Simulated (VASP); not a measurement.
Set up this calculation in VASP 6.6.1, as the native input.

- Task: relaxation of cell and atoms
- Functional: PBE
- Potentials or basis: VASP PAW PBE potentials, release 64 (Tl_d, Ga_d)
- Cutoff: 600 eV
- k mesh: 18 × 18 × 10
- Occupations: gaussian, width 0.1 eV
- Spin: no spin polarisation
- Dipole correction: no
- Further INCAR settings: ALGO = Fast; EDIFF = 1e-06; IBRION = 2; EDIFFG = -0.01; NSW = 100; ISIF = 3

The structure of TlGa lies in POSCAR:

```
TlGa
1.0
    3.2881582544      0.0000000000      0.0000000000
   -1.6440791272      2.8476285800      0.0000000000
    0.0000000000      0.0000000000      5.4767573140
Tl Ga
1 1
Direct
    0.3333333333      0.6666666667      0.5000000000
    0.0000000000      0.0000000000      0.0000000000
```

The cell was generated, and may not be a known phase.

The input as run:

INCAR

```
SYSTEM = TlGa
PREC = Accurate
ENCUT = 600
EDIFF = 1E-6
ISMEAR = 0
SIGMA = 0.1
LREAL = .FALSE.
LASPH = .TRUE.
NELM = 60
ALGO = Fast
ISIF = 3
LWAVE = .FALSE.
LCHARG = .FALSE.
GGA = PE
IBRION = 2
NSW = 100
EDIFFG = -0.01
```

KPOINTS

```
regular mesh
0
G
  18 18 10
  0 0 0
```

Potentials or basis: VASP PAW PBE potentials, release 64 (Tl_d, Ga_d).

Command:

```sh
$ cat potpaw_PBE.64/Tl_d/POTCAR potpaw_PBE.64/Ga_d/POTCAR > POTCAR
$ mpirun -np 1 vasp_std > vasp.out
```

Results of the run:

```json
{
  "Relaxed volume": "25.97 Å³/atom",
  "Relaxed cell": "a = 3.381 Å, b = 3.381 Å, c = 5.246 Å, α = 90.00°, β = 90.00°, γ = 120.00°",
  "Space group after relaxing (to 0.1 Å)": "P-6m2 (No. 187)",
  "Energy gained by relaxing": "8.3 meV/atom",
  "Ionic steps": "6",
  "Pressure after relaxing": "0.0 GPa",
  "Band gap on the k mesh": "zero (bands 13 and 14 overlap by 5.95 eV)"
}
```

Caveat: spin-orbit coupling is left out, which moves the levels of the heavy elements.

Run time: 37 min on 1 thread of Intel Xeon 8259CL (shared host), peak memory 0.38 GiB.
